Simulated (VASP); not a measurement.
Wanted: the native input for a VASP 6.6.1 run.

| Property | Result |
| --- | --- |
| Task | single point |
| Functional | r2SCAN |
| Potentials or basis | VASP PAW PBE potentials, release 64 (Ag, Cl) |
| Cutoff | 550 eV |
| k mesh | 8 × 8 × 8 |
| Occupations | gaussian, width 0.05 eV |
| Spin | no spin polarisation |
| Dipole correction | no |
| Further INCAR settings | ALGO = Normal; EDIFF = 1e-06; NBANDS = 16 |

The system is AgCl.

```
Ag Cl
1.0
     0.00000    2.55130    2.88408
     2.55130    0.00000    2.88408
     2.55130    2.55130    0.00000
Ag Cl
1 1
Direct
  0.50000 0.50000 0.50000
  0.00000 0.00000 0.00000
```

This cell differs from its parent crystal: strain -0.080 along x and y, +0.040 along z.

The input as run:

POSCAR

```
AgCl
1.0
    0.0000000000      2.5512980000      2.8840760000
    2.5512980000      0.0000000000      2.8840760000
    2.5512980000      2.5512980000      0.0000000000
Ag Cl
1 1
Direct
    0.5000000000      0.5000000000      0.5000000000
    0.0000000000      0.0000000000      0.0000000000
```

INCAR.step1

```
PREC = Accurate ; ENCUT = 550
ISMEAR = 0 ; SIGMA = 0.05
LREAL = F ; LASPH = T
NELM = 120 ; NBANDS = 16
GGA = PE ; ALGO = Normal
EDIFF = 1E-5 ; LWAVE = T
LCHARG = F ; GGA_COMPAT = F
```

INCAR.step2

```
PREC = Accurate ; ENCUT = 550
EDIFF = 1E-6 ; ISMEAR = 0
SIGMA = 0.05 ; LREAL = F
LASPH = T ; NELM = 120
ALGO = Normal ; ISIF = 2
LWAVE = F ; LCHARG = F
METAGGA = R2SCAN ; LMIXTAU = T
NBANDS = 16 ; ISTART = 1
GGA_COMPAT = F
```

KPOINTS

```
regular mesh
0
Gamma
  8 8 8
```

Potentials or basis: VASP PAW PBE potentials, release 64 (Ag, Cl).

Run with:

```bash
$ cat potpaw_PBE.64/Ag/POTCAR potpaw_PBE.64/Cl/POTCAR > POTCAR
$ cp INCAR.step1 INCAR
$ mpirun -np 1 vasp_std > vasp.out
$ cp INCAR.step2 INCAR
$ mpirun -np 1 vasp_std > vasp.out
```

Results of the run:

The pressure is 11.1 GPa and the band gap on the k mesh is 1.05 eV (least direct gap 3.74 eV).

Caveat: the cell differs from its parent crystal (strain -0.080 along x and y, +0.040 along z); the stress differs along the axes, from 4 to 15 GPa; the PAW data sets were made with another functional, which shifts forces and pressure a little.

Wall time 100 s on 1 thread of Intel(R) Xeon(R) 6975P-C (Granite Rapids), on a shared host, peak memory 0.19 GiB.
